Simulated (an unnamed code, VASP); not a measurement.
**One calculation of CuSi12O24, two programs**

```
Si O Cu
1.0
    -2.49205    4.31636    5.45000
     4.98410    0.00000    5.45000
     4.98410    8.63271    0.00000
Si O Cu
12 24 1
Cartesian
  7.2494 8.7054 3.6107
  3.8948 1.9993 7.3285
  1.3356 2.2841 -0.0680
  4.8412 4.3286 3.5821
  6.3926 6.2298 7.2907
  3.7760 6.5571 -0.1067
  -0.0459 4.2861 3.6744
  1.2733 6.3484 7.2306
  3.7698 6.5229 5.4711
  2.4547 8.5591 3.6362
  3.6733 10.8310 7.2678
  1.3891 2.3781 5.5331
  6.4430 9.9781 4.2453
  0.3113 1.7710 1.0879
  0.7251 4.9661 7.8764
  0.9255 3.8041 4.8869
  0.2902 6.8922 6.0583
  4.0331 3.0605 8.5571
  3.8740 5.4352 4.2749
  2.7895 5.9520 1.0410
  3.2597 9.3840 7.8938
  3.3691 7.9854 4.8742
  2.6970 11.2525 6.0493
  6.5726 7.2598 8.5651
  3.9487 5.4594 9.6729
  2.7301 6.0181 6.5978
  0.8917 4.8203 2.4531
  5.8175 3.6749 4.7037
  5.2240 6.7123 6.2158
  3.9019 3.1864 2.9205
  6.4492 9.7205 9.6553
  5.1841 10.6724 6.6480
  3.4615 9.1890 2.5139
  8.2049 7.9258 4.6720
  2.8207 2.6166 6.2639
  6.1715 7.6490 2.9854
  5.9063 8.6907 6.4968
```

Alike in both runs: functional PBE; dispersion D3(BJ); k mesh 2 × 2 × 1; occupations gaussian, width 0.05 eV; collinear spin.

The unnamed code relaxed the structure, and its values are those at the end. VASP's run is a single point on that final structure, the one shown.

|  | VASP | unnamed code |
| --- | --- | --- |
| version | VASP 6.6.1 | unnamed code |
| potentials or method | VASP PAW PBE potentials, release 64 (Si, O, Cu) | scalar-relativistic, plane waves, PAW |
| plane-wave cutoff (eV) | 520 | 420 |
| valence electrons in the cell | 203 | 211 |

|  | VASP | unnamed code | unnamed code less VASP |
| --- | --- | --- | --- |
| rms of the force components (eV/Å) | 0.010 | 0.005 | -0.0048 |
| net moment per atom (μB) | 0.01 | 0.01 | 0.000 |
| size of the moment on the site where the two differ most (μB) | 0.13 | 0.05 | -0.076 |

Site moments also hang on the region over which each program counts them. VASP's potentials hold 203 valence electrons a cell and the unnamed code's 211, so a difference there can come from the potentials and not from the codes.

The k mesh is coarse, so the values compare programs but aren't converged.

Run times:

- unnamed code: 77 s of wall time on 4 threads of an Arm Neoverse V1, started by `dft run input.yaml --threads 4 --pin off --max-ram 10240MiB --backend cpu --events-out ev --progress --plain --runs-dir out`.

Each time is that of a single run on a host shared with other jobs, which can slow it. The unnamed code's time covers its whole relaxation, of 8 steps. The unnamed code was a development build. These times show the scale of the cost.
